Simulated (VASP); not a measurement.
# Ca3W2 (Pmm2) in VASP: single point with PBE

Aim: the single point of Ca3W2 with PBE.

All numbers are computed with VASP 6.6.1; they aren't measurements. Logs are shortened: lines on timing, memory, paths and dates and some standing lists are left out, and cuts for length are marked.

## 1. The cell of the first run

Symmetry: Pmm2, No. 25, orthorhombic system. The conventional cell has a = 4.267 Å, b = 5.246 Å, c = 6.367 Å, α = 90.00°, β = 90.00°, γ = 90.00°. Within 2.9 Å of Ca (site symmetry mm2) lie 2 W at 2.14 Å and 1 Ca at 2.90 Å. Within 2.8 Å of Ca (site symmetry mm2) lie 2 Ca at 2.14 Å. Within 2.9 Å of Ca (site symmetry mm2) lie 3 Ca at 2.14 to 2.90 Å. W (site symmetry mm2) has 2 W at 2.62 Å and 4 Ca at 3.39 Å within 3.5 Å. Within 2.8 Å of W (site symmetry mm2) lie 2 Ca at 2.14 Å and 2 W at 2.62 Å.

## 2. Single point, PBE

Contents of INCAR:

```
PREC     = Accurate       # precision mode
ENCUT    = 530            # plane-wave cutoff, eV
EDIFF    = 1E-6           # SCF threshold, eV
ISMEAR   = 0              # smearing method
SIGMA    = 0.1            # smearing width, eV
LREAL    = F              # projectors in reciprocal space
LASPH    = T              # aspherical terms in the spheres
NELM     = 300            # most SCF steps
ALGO     = All            # electronic algorithm
ISIF     = 2              # what is computed and relaxed
LWAVE    = F              # write WAVECAR
LCHARG   = F              # write CHGCAR
GGA      = PE             # functional
NBANDS   = 37             # bands
GGA_COMPAT= F            
ISEARCH  = 1            
KPAR     = 4
```

Contents of KPOINTS:

```
Automatic mesh
0
Gamma
  4 4 4
```

Contents of POSCAR:

```
Ca3W2
1.0
    4.2673308600      0.0000000000      0.0000000000
    0.0000000000      5.2460165600      0.0000000000
    0.0000000000      0.0000000000      6.3673545800
Ca W
3 2
Direct
    0.0000000000      0.0000000000      0.5268137800
    0.5000000000      0.0000000000      0.0008952900
    0.0000000000      0.0000000000      0.9815840200
    0.5000000000      0.5000000000      0.4926529800
    0.5000000000      0.0000000000      0.4980539400
```

Potentials or basis: VASP PAW PBE potentials, release 64 (Ca_sv, W_sv).

Run with:

```console
$ cat potpaw_PBE.64/Ca_sv/POTCAR potpaw_PBE.64/W_sv/POTCAR > POTCAR
$ mpirun -np 4 vasp_std > vasp.out
```

OUTCAR:

```text
PREC = Accurate
   ENCUT = 530
   EDIFF = 1E-6
   ISMEAR = 0
   LREAL = F
   LASPH = T
   NELM = 300
   ISIF = 2
   GGA = PE

 ion  position               nearest neighbor table
   1  0.000  0.000  0.527-   5 2.14   5 2.14   3 2.90
   2  0.500  0.000  0.001-   3 2.14   3 2.14   5 3.17   5 3.20
   3  0.000  0.000  0.982-   2 2.14   2 2.14   1 2.90
   4  0.500  0.500  0.493-   5 2.62   5 2.62
   5  0.500  0.000  0.498-   1 2.14   1 2.14   4 2.62   4 2.62   2 3.17   2 3.20

  LATTYP: Found a simple orthorhombic cell.
 ALAT       =     4.2673308600
 B/A-ratio  =     1.2293437589
 C/A-ratio  =     1.4921164515

  Lattice vectors:

 A1 = (   4.2673308600,   0.0000000000,   0.0000000000)
 A2 = (   0.0000000000,   5.2460165600,   0.0000000000)
 A3 = (   0.0000000000,   0.0000000000,   6.3673545800)

Analysis of symmetry for initial positions (statically):
=====================================================================
 Subroutine PRICEL returns:
 Original cell was already a primitive cell.

 Routine SETGRP: Setting up the symmetry group for a
 simple orthorhombic supercell.

 Subroutine GETGRP returns: Found  4 space group operations
 (whereof  4 operations were pure point group operations)
 out of a pool of  8 trial point group operations.

The static configuration has the point symmetry C_2v.

Analysis of symmetry for dynamics (positions and initial velocities):
=====================================================================
 Subroutine PRICEL returns:
 Original cell was already a primitive cell.

 Routine SETGRP: Setting up the symmetry group for a
 simple orthorhombic supercell.

 Subroutine GETGRP returns: Found  4 space group operations
 (whereof  4 operations were pure point group operations)
 out of a pool of  8 trial point group operations.

The dynamic configuration has the point symmetry C_2v.

 Subroutine INISYM returns: Found  4 space group operations
 (whereof  4 operations are pure point group operations),
 and found     1 'primitive' translations

----------------------------------------------------------------------------------------

                                     Primitive cell

  volume of cell :     142.5427

  direct lattice vectors                    reciprocal lattice vectors
     4.267330860  0.000000000  0.000000000     0.234338520  0.000000000  0.000000000
     0.000000000  5.246016560  0.000000000     0.000000000  0.190620824  0.000000000
     0.000000000  0.000000000  6.367354580     0.000000000  0.000000000  0.157051094

  length of vectors
     4.267330860  5.246016560  6.367354580     0.234338520  0.190620824  0.157051094

  position of ions in fractional coordinates (direct lattice)
     0.000000000  0.000000000  0.526813780
     0.500000000  0.000000000  0.000895290
     0.000000000  0.000000000  0.981584020
     0.500000000  0.500000000  0.492652980
     0.500000000  0.000000000  0.498053940

  ion indices of the primitive-cell ions
   primitive index   ion index
                 1           1
                 2           2
                 3           3
                 4           4
                 5           5

----------------------------------------------------------------------------------------

 KPOINTS: Automatic mesh

Automatic generation of k-mesh.
 Grid dimensions read from file:
 generate k-points for:    4    4    4

 Generating k-lattice:

  Cartesian coordinates                     Fractional coordinates (reciprocal lattice)
     0.058584630  0.000000000  0.000000000     0.250000000  0.000000000  0.000000000
     0.000000000  0.047655206  0.000000000     0.000000000  0.250000000  0.000000000
     0.000000000  0.000000000  0.039262773     0.000000000  0.000000000  0.250000000

  Length of vectors
     0.058584630  0.047655206  0.039262773

  Shift w.r.t. Gamma in fractional coordinates (k-lattice)
     0.000000000  0.000000000  0.000000000

 Subroutine IBZKPT returns following result:
 ===========================================

 Found     27 irreducible k-points:

 Following reciprocal coordinates:
            Coordinates               Weight
  0.000000  0.000000  0.000000      1.000000
  0.250000  0.000000  0.000000      2.000000
  0.500000  0.000000  0.000000      1.000000
  0.000000  0.250000  0.000000      2.000000
  0.250000  0.250000  0.000000      4.000000
  0.500000  0.250000  0.000000      2.000000
[... 16 lines left out ...]
  0.250000  0.250000  0.500000      4.000000
  0.500000  0.250000  0.500000      2.000000
 [... further k-points ...]
   k-points           NKPTS =     27   k-points in BZ     NKDIM =     27   number of bands    NBANDS=     37
   number of dos      NEDOS =    301   number of ions     NIONS =      5
   total plane-waves  NPLWV =  61440
   dimension x,y,z NGX =    32 NGY =   40 NGZ =   48
   dimension x,y,z NGXF=    64 NGYF=   80 NGZF=   96
   ions per type =               3   2
   NGX,Y,Z   is equivalent  to a cutoff of  12.47, 12.68, 12.53 a.u.
   NGXF,Y,Z  is equivalent  to a cutoff of  24.93, 25.35, 25.06 a.u.
 SYSTEM =  unknown system
   PREC   = accura    normal or accurate (medium, high low for compatibility)
   ISTART =      0    job   : 0-new  1-cont  2-samecut
   ICHARG =      2    charge: 1-file 2-atom 10-const
   ISPIN  =      1    spin polarized calculation?
   LNONCOLLINEAR =      F non collinear calculations
   LSORBIT =      F    spin-orbit coupling
   LASPH  =      T    aspherical Exc in radial PAW
   ENCUT  =  530.0 eV  38.95 Ry    6.24 a.u.   8.01  9.85 11.95*2*pi/ulx,y,z
   NELM   =    300;   NELMIN=  2; NELMDL= -5     # of ELM steps
   EDIFF  = 0.1E-05   stopping-criterion for ELM
   LREAL  =      F    real-space projection
[... 7 lines left out ...]
   TEBEG  =    0.0;   TEEND  =   0.0 temperature during run
   PSTRESS=    0.0 pullay stress
   NELECT =      58.0000    total number of electrons
   NUPDOWN=      -1.0000    fix difference up-down
   EMIN   =  10.00;   EMAX   =-10.00  energy-range for DOS
   EFERMI =   0.00;   METHOD = LEGACY
   ISMEAR =     0;   SIGMA  =   0.10  broadening in eV -4-tet -1-fermi 0-gaus
   EFERMI_NEDOS =   21; number of points for ismear=-14 and -15
   IALGO  =     58    algorithm
   IMIX   =      4    mixing-type and parameters
     AMIX     =   0.40;   BMIX     =  1.00
     AMIX_MAG =   1.60;   BMIX_MAG =  1.00
  volume/ion in A,a.u.               =      28.51       192.39
  Fermi-wavevector in a.u.,A,eV,Ry     =   1.213116  2.292458 20.023035  1.471652
  Thomas-Fermi vector in A             =   2.348579
   LORBIT       =      0    0 simple, 1 ext, 2 COOP (PROOUT), +10 PAW based schemes
   GGA     = PE    functional components
   LHFCALC =     F    Hartree Fock is set to
   AEXX    =    0.0000 exact exchange contribution
   IVDW    =     0    specifies the selected vdW correction
   LEPSILON=     F    determine dielectric tensor
   LRPA    =     F    only Hartree local field effects (RPA)
 non-spin polarized calculation
 Gauss-broadening in eV      SIGMA  =   0.10
  energy-cutoff  :      530.00
  volume of cell :      142.54
 maximum number of plane-waves:      3984
   NGX = 17   NGY = 19   NGZ = 23

 number of electron      57.9999992 magnetization

 Free energy of the ion-electron system (eV)
  ---------------------------------------------------
  ext. energy  EPLUGINS =         0.00000000
  ---------------------------------------------------
  free energy    TOTEN  =       -14.74318893 eV

  energy without entropy =      -14.69908398  energy(sigma->0) =      -14.72113645

 E-fermi :   3.2959     XC(G=0):  -9.1560

 val. band max:        3.2939328060   @ k =   0.2500   0.5000   0.0000
 cond. band min:       3.3037216985   @ k =   0.5000   0.5000   0.5000
 fundamental gap:      0.0097888925
 Fermi energy:         3.2959347811

 k-point     1 :       0.0000    0.0000    0.0000
  band No.  band energies     occupation
      1     -70.9968      2.00000
      2     -70.0076      2.00000
      3     -39.2876      2.00000
      4     -37.1125      2.00000
      5     -36.6335      2.00000
      6     -35.3768      2.00000
[... 29 lines left out ...]
     36       5.3225      0.00000
     37       6.0056      0.00000

 k-point     2 :       0.2500    0.0000    0.0000
  band No.  band energies     occupation
      1     -70.9968      2.00000
      2     -70.0084      2.00000
      3     -39.0506      2.00000
      4     -37.4757      2.00000
      5     -37.2876      2.00000
      6     -35.2648      2.00000
[... 29 lines left out ...]
     36       5.2799      0.00000
     37       5.8644      0.00000

 k-point     3 :       0.5000    0.0000    0.0000
  band No.  band energies     occupation
      1     -70.9968      2.00000
      2     -70.0092      2.00000
      3     -38.6127      2.00000
      4     -38.0316      2.00000
      5     -37.6716      2.00000
      6     -35.2638      2.00000
[... 29 lines left out ...]
     36       5.9994      0.00000
     37       6.1233      0.00000

 k-point     4 :       0.0000    0.2500    0.0000
  band No.  band energies     occupation
      1     -70.9957      2.00000
      2     -70.0089      2.00000
      3     -39.2876      2.00000
      4     -37.1125      2.00000
      5     -36.6337      2.00000
      6     -35.3609      2.00000
[... 29 lines left out ...]
     36       5.5011      0.00000
     37       5.8368      0.00000
[... 683 lines left out ...]
      1     -70.9957      2.00000
      2     -70.0089      2.00000
      3     -39.2876      2.00000
      4     -37.1123      2.00000
      5     -36.6346      2.00000
      6     -35.3609      2.00000
[... 29 lines left out ...]
     36       4.6356      0.00000
     37       5.5678      0.00000

 k-point    23 :       0.2500    0.2500    0.5000
  band No.  band energies     occupation
      1     -70.9957      2.00000
      2     -70.0097      2.00000
      3     -39.0504      2.00000
      4     -37.4750      2.00000
      5     -37.2886      2.00000
      6     -35.2360      2.00000
[... 29 lines left out ...]
     36       5.4608      0.00000
     37       6.2336      0.00000

 k-point    24 :       0.5000    0.2500    0.5000
  band No.  band energies     occupation
      1     -70.9957      2.00000
      2     -70.0104      2.00000
      3     -38.6119      2.00000
      4     -38.0321      2.00000
      5     -37.6719      2.00000
      6     -35.2371      2.00000
[... 29 lines left out ...]
     36       5.7058      0.00000
     37       6.1006      0.00000

 [... further k-points ...]
[... 5 lines left out ...]
  --------------------------------------------------------------------------------------
  -------------------------------------------------------------------------------------
  Total       45.6158026    -11.7703520     -3.5827098      0.0000000      0.0000000      0.0000000
  in kB      512.7207507   -132.2985319    -40.2695899      0.0000000      0.0000000      0.0000000
  external PRESSURE =     113.3842096 kB  Pullay stress =       0.0000000 kB

 VOLUME and BASIS-vectors are now :
 -----------------------------------------------------------------------------
  energy-cutoff  :      530.00
  volume of cell :      142.54
      direct lattice vectors                 reciprocal lattice vectors
     4.267330860  0.000000000  0.000000000     0.234338520  0.000000000  0.000000000
     0.000000000  5.246016560  0.000000000     0.000000000  0.190620824  0.000000000
     0.000000000  0.000000000  6.367354580     0.000000000  0.000000000  0.157051094

 POSITION                                       TOTAL-FORCE (eV/Angst)
 -----------------------------------------------------------------------------------
      0.00000      0.00000      3.35441         0.000000      0.000000      0.525806
      2.13367      0.00000      0.00570         0.000000      0.000000      0.585527
      0.00000      0.00000      6.25009         0.000000      0.000000      0.334280
      2.13367      2.62301      3.13690         0.000000      0.000000     -0.096654
      2.13367      0.00000      3.17129         0.000000      0.000000     -1.348959
 -----------------------------------------------------------------------------------
    total drift:                                0.000000      0.000000      0.002601

  FREE ENERGIE OF THE ION-ELECTRON SYSTEM (eV)
  ---------------------------------------------------
  free  energy   TOTEN  =       -14.7431889292 eV

  energy  without entropy=      -14.6990897653  energy(sigma->0) =      -14.72113935
```

It took 2.4 min on 4 MPI ranks of AMD EPYC 7R13 (Zen 3), shared host; peak memory 0.4 GiB.

Results:

- Free energy: -14.7432 eV
- Pressure: 11.3 GPa
- Largest force: 1.349 eV/Å
- Band gap on the k mesh: zero (bands 29 and 30 overlap by 1.33 eV)

Forces on the atoms (eV/Å):
```
Ca   0.000  0.000  0.526
Ca   0.000  0.000  0.586
Ca   0.000  0.000  0.334
W    0.000  0.000 -0.097
W    0.000  0.000 -1.349
```

Caveat: the k points lie up to 0.37 Å⁻¹ apart, too coarse for converged energies and pressures of a metal; spin-orbit coupling is left out, which moves the levels of the heavy elements; forces of over 1 eV/Å act on the atoms, so gaps and moduli don't describe the material at rest.
